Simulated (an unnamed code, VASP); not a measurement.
One calculation of Ti, two programs

```
Ti
1.0
     0.00000    2.05588    2.05588
     2.05588    0.00000    2.05588
     2.05588    2.05588    0.00000
Ti
1
Direct
  0.00000 0.00000 0.00000
```

Alike in both runs: functional PBE; k mesh 13 × 13 × 13; occupations fermi-dirac, width 0.05 eV; collinear spin.

The unnamed code relaxed the structure, and its values are those at the end. VASP's run is a single point on that final structure, the one shown.

|  | VASP | unnamed code |
| --- | --- | --- |
| version | VASP 6.6.1 | unnamed code |
| potentials or method | VASP PAW PBE potentials, release 64 (Ti_sv) | plane waves (420 eV) with PAW, scalar-relativistic |
| plane-wave cutoff (eV) | 520 | 420 |
| valence electrons in the cell | 12 | 12 |

|  | VASP | unnamed code | unnamed code less VASP |
| --- | --- | --- | --- |
| pressure (GPa) | -0.3 | 0.0 | +0.26 |
| net moment per atom (μB) | 0.00 | 0.00 | 0.000 |

The unnamed code's warnings: seeded moment not kept.

Run times:

- unnamed code: 4 s of wall time on 2 threads of an Arm Neoverse V2, started by `dft run input.yaml --threads 2 --pin off --max-ram 6144MiB --backend cpu --events-out ev --progress --plain --runs-dir out`.

Each time is that of a single run on a shared host, so it is rough. The unnamed code's time covers its whole relaxation, of 4 steps. The unnamed code was a development build. These times show the scale of the cost.
